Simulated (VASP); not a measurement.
Wanted: the native input for a VASP 6.6.1 run.

```
Task                   : relaxation of cell and atoms
Functional             : PBE
Dispersion             : D3(BJ)
Potentials or basis    : VASP PAW PBE potentials, release 64 (Cr_pv, O)
Cutoff                 : 600 eV
k mesh                 : 6 × 6 × 6
Occupations            : gaussian, width 0.1 eV
Spin                   : collinear spin, ferrimagnetic start
Starting moments       : [2.56, -0.4, -0.4] μB
Hubbard terms          : Cr d U = 3.7 eV
Dipole correction      : no
Further INCAR settings : ALGO = Normal; EDIFF = 1e-06; IBRION = 2; EDIFFG = -0.0325; NSW = 90; ISIF = 3
```

The structure of CrO2 lies in POSCAR:

```
CrO2
1.0
    1.5058080070      0.8693786582      5.2755939381
   -1.5058080070      0.8693786582      5.2755939381
    0.0000000000     -1.7387573164      5.2755939381
Cr O
1 2
Direct
    0.0000000000      0.0000000000      0.0000000000
    0.2670567652      0.2670567652      0.2670567652
    0.7329432348      0.7329432348      0.7329432348
```

This cell differs from its parent crystal: atoms taken out.

These files were run (other wordings do the same):

INCAR

```
SYSTEM = CrO2
  PREC = Accurate
  ENCUT = 600
  EDIFF = 1E-6
  ISMEAR = 0
  SIGMA = 0.1
  LREAL = .FALSE.
  LASPH = .TRUE.
  NELM = 150
  ALGO = Normal
  ISIF = 3
  LWAVE = .FALSE.
  LCHARG = .FALSE.
  ISPIN = 2
  MAGMOM = 2.56 -0.4 -0.4
  LORBIT = 11
  LMAXMIX = 4
  LDAU = .TRUE.
  LDAUTYPE = 2
  LDAUL = 2 -1
  LDAUU = 3.7 0
  LDAUJ = 0 0
  LDAUPRINT = 1
  GGA = PE
  IVDW = 12
  IBRION = 2
  NSW = 90
  EDIFFG = -0.0325
```

KPOINTS

```
regular mesh
0
G
  6 6 6
  0 0 0
```

Potentials or basis: VASP PAW PBE potentials, release 64 (Cr_pv, O).

Launch:

```console
$ cat potpaw_PBE.64/Cr_pv/POTCAR potpaw_PBE.64/O/POTCAR > POTCAR
$ mpirun -np 1 vasp_std > vasp.out
```

It gave:

| Item | Value |
| --- | --- |
| Relaxed volume | 11.17 Å³/atom |
| Relaxed cell | a = 4.865 Å, b = 4.865 Å, c = 4.865 Å, α = 34.81°, β = 34.81°, γ = 34.81° |
| Space group after relaxing (to 0.1 Å) | R-3m (No. 166) |
| Energy gained by relaxing | 122.3 meV/atom |
| Ionic steps | 22 |
| Pressure after relaxing | 0.2 GPa |
| Largest force after relaxing | 0.019 eV/Å |
| Band gap on the k mesh | 0.56 eV (least direct gap 1.12 eV) |
| Net moment | 2.00 μB per cell |
| Site moments | Cr +2.08; O -0.05 μB |
| Valence electrons inside the program's atomic spheres | Cr 10.73; O 5.01 |
| Dispersion energy per atom | -0.155 eV |

Caveat: the cell differs from its parent crystal (atoms taken out); the volume moved by over 15 % at a fixed basis, so the end points are rough; semilocal functionals underestimate gaps, and a narrow one can read as zero; a cell with one magnetic atom can't hold antiferromagnetic order, which such compounds often take.

Run time: 38 min on 1 thread of Oxide Virtual Turin-like Processor, on a shared host, peak memory 0.45 GiB.
